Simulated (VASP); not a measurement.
# HgTe: single point with r2SCAN

Crystal: HgTe.

```
Hg Te
1.0
     4.83467    0.00000    0.00000
    -2.41733    4.18694    0.00000
     0.00000    0.00000   10.82447
Hg Te
3 3
Direct
  0.31614 0.31614 0.00000
  0.00000 0.68386 0.66667
  0.68386 0.00000 0.33333
  0.48557 0.48557 0.50000
  0.00000 0.51443 0.16667
  0.51443 0.00000 0.83333
```

| Quantity | Value |
| --- | --- |
| Program | VASP 6.6.1 |
| Task | single point |
| Functional | r2SCAN |
| Potentials or basis | VASP PAW PBE potentials, release 64 (Hg, Te) |
| Cutoff | 550 eV |
| k mesh | 6 × 6 × 2 |
| Occupations | gaussian, width 0.01 eV |
| Spin | no spin polarisation |

The pressure is -3.7 GPa. The largest force is 0.615 eV/Å. The band gap on the k mesh is 0.65 eV (least direct gap 0.79 eV).

Forces in eV/Å, atoms in the order of the input:
```
Hg  -0.043 -0.075  0.000
Hg  -0.043  0.075  0.000
Hg   0.086  0.000  0.000
Te   0.308  0.533  0.000
Te   0.308 -0.533  0.000
Te  -0.615  0.000  0.000
```

Stress tensor (GPa, compression positive):
```
-3.43  0.00  0.00
 0.00 -3.43  0.00
 0.00  0.00 -4.30
```

Levels at points of the mesh, in eV from the valence-band top:
| k point | band 23 | band 24 | band 25 | band 26 | band 27 | band 28 | band 29 | band 30 | band 31 | band 32 |
| --- | --- | --- | --- | --- | --- | --- | --- | --- | --- | --- |
| (0.00, 0.00, 0.00) | -1.06 | -1.06 | -0.16 | -0.16 | -0.14 | 0.65 | 2.25 | 2.25 | 3.51 | 3.51 |
| (0.50, 0.00, 0.00) | -1.98 | -1.69 | -1.14 | -0.88 | -0.72 | 1.04 | 1.77 | 1.84 | 3.09 | 4.63 |
| (0.00, 0.00, 0.50) | -1.12 | -1.11 | -0.26 | -0.26 | 0.00 | 1.44 | 1.44 | 2.60 | 2.77 | 4.62 |
| (0.50, 0.00, 0.50) | -1.92 | -1.74 | -1.66 | -0.86 | -0.62 | 1.12 | 1.68 | 2.57 | 2.94 | 4.18 |

It took 15 min on 1 thread of Intel Xeon 8259CL (shared host), peak memory 0.43 GiB.

Caveat: the cell stands under tension; the PAW data sets were made with another functional, which shifts forces and pressure a little; spin-orbit coupling is left out, which moves the levels of the heavy elements. A k mesh can miss the band edges.
